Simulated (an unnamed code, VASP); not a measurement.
## Two plane-wave programs on TiO2

```
Ti O
1.0
     1.38416    0.79914    5.08614
    -1.38416    0.79914    5.08614
     0.00000   -1.59829    5.08614
Ti O
1 2
Cartesian
  0.0000 0.0000 0.0000
  0.0000 0.0000 9.1819
  0.0000 0.0000 6.0765
```

Alike in both runs: task single point; functional PBE; dispersion D3(BJ); k mesh 12 × 12 × 12; occupations gaussian, width 0.05 eV; no spin polarisation; Hubbard terms Ti d U = 4.0 eV.

```csv
,VASP,unnamed code
version,VASP 6.6.1,unnamed code
potentials or method,"VASP PAW PBE potentials, release 64 (Ti_sv, O)","scalar-relativistic, plane waves, PAW"
plane-wave cutoff (eV),520,520
valence electrons in the cell,24,24
```

The unnamed code gave:

| Property | Result |
| --- | --- |
| gap on the k mesh at the Fermi level (eV) | 3.47 |
| least direct gap on the mesh (eV) | 3.82 |
| rms of the force components (eV/Å) | 0.831 |

Task: What did VASP give for the same quantities?

Result: gap on the k mesh at the Fermi level (eV): 3.55; least direct gap on the mesh (eV): 3.96; rms of the force components (eV/Å): 1.094.

The programs project onto different local orbitals, so the same U acts differently, and such runs can settle in different states. Atom by atom the forces differ by 0.264 eV/Å (rms over components).

Run times:

- unnamed code: 22 s of wall time on 1 thread of an Arm Neoverse N1, started by `dft run input.yaml --threads 1 --pin off --max-ram 2048MiB --backend cpu --events-out ev --progress --plain --runs-dir out`.

Each time is that of a single run on a shared host, so it is rough. A run may also have computed things that aren't shown. The unnamed code was a development build.
